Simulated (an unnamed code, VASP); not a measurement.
# One calculation of TiSeF2, two programs

```
CELL_PARAMETERS angstrom
3.91594 0.00000 0.00000
0.00000 3.91594 0.00000
0.00000 0.00000 4.95074
ATOMIC_POSITIONS crystal
Ti 0.00000 0.00000 0.00000
Se 0.00000 0.00000 0.50000
F 0.50000 0.00000 0.00000
F 0.00000 0.50000 0.00000
```

Alike in both runs: task relaxation of cell and atoms; functional PBE; k mesh 10 × 10 × 8; occupations gaussian, width 0.1 eV; no spin polarisation.

```csv
,VASP,unnamed code
version,VASP 6.6.1,unnamed code
potentials or method,"VASP PAW PBE potentials, release 64 (Ti_sv, Se, F)","scalar-relativistic, plane waves, PAW"
plane-wave cutoff (eV),600,420
valence electrons in the cell,32,42
```

|  | VASP | unnamed code | unnamed code less VASP |
| --- | --- | --- | --- |
| gap on the k mesh at the Fermi level, each at its own relaxed structure (eV) | none | none | - |
| relaxed volume (Å³/atom) | 19.00 | 18.97 | -0.030 |
| relaxed length of the cell vector where the two differ most in proportion (Å) | 3.926 | 3.921 | -0.0048 |

A gap of «none» marks a metal or a gap that the smearing closes. VASP's potentials hold 32 valence electrons a cell and the unnamed code's 42, so a difference there can come from the potentials and not from the codes.

Time and hardware:

|  | VASP | unnamed code |
| --- | --- | --- |
| wall time | not given | 31 s |
| run on | 1 core | 1 thread |
| processor | Intel Xeon Platinum 8488C (Sapphire Rapids) | Intel Xeon Platinum 8488C (Sapphire Rapids) |
| launch command | `mpirun -np 1 vasp_std > vasp.out` | `dft run input.yaml --threads 1 --pin off --max-ram 2560MiB --backend cpu --events-out ev --progress --plain --runs-dir out` |

Each time is that of a single run on a shared host, so it is rough. The unnamed code's time covers its whole relaxation, of 4 steps. The unnamed code was a development build. These times show the scale of the cost.
